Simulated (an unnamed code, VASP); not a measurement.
**NbAs: VASP beside the unnamed code**

```
Nb As
1.0
    -1.71991    1.71991    5.77888
     1.71991   -1.71991    5.77888
     1.71991    1.71991   -5.77888
Nb As
2 2
Direct
  0.99863 0.99863 0.00000
  0.74863 0.24863 0.50000
  0.41737 0.41737 0.00000
  0.16737 0.66737 0.50000
```

Alike in both runs: functional PBE; dispersion D3(BJ); k mesh 18 × 18 × 18; occupations gaussian, width 0.1 eV; no spin polarisation.

The unnamed code relaxed the structure, and its values are those at the end. VASP's run is a single point on that final structure, the one shown.

```csv
,VASP,unnamed code
version,VASP 6.6.1,unnamed code
potentials or method,"VASP PAW PBE potentials, release 64 (Nb_sv, As)","scalar-relativistic, plane waves, PAW"
plane-wave cutoff (eV),500,420
valence electrons in the cell,36,56
```

```tsv
	VASP	unnamed code	unnamed code less VASP
gap on the k mesh at the Fermi level (eV)	none	none	-
pressure (GPa)	0.0	0.0	-0.02
```

A gap of «none» marks a metal or a gap that the smearing closes. VASP's potentials hold 36 valence electrons a cell and the unnamed code's 56, so a difference there can come from the potentials and not from the codes.

Run times:

- unnamed code: 247 s of wall time on 1 thread of an Intel Xeon 6975P-C (Granite Rapids), started by `dft run input.yaml --threads 1 --pin off --max-ram 3072MiB --backend cpu --events-out ev --progress --plain --runs-dir out`.

Each time is that of a single run on a host shared with other jobs, which can slow it. The unnamed code's time covers its whole relaxation, of 5 steps. The unnamed code was a development build. These times show the scale of the cost.
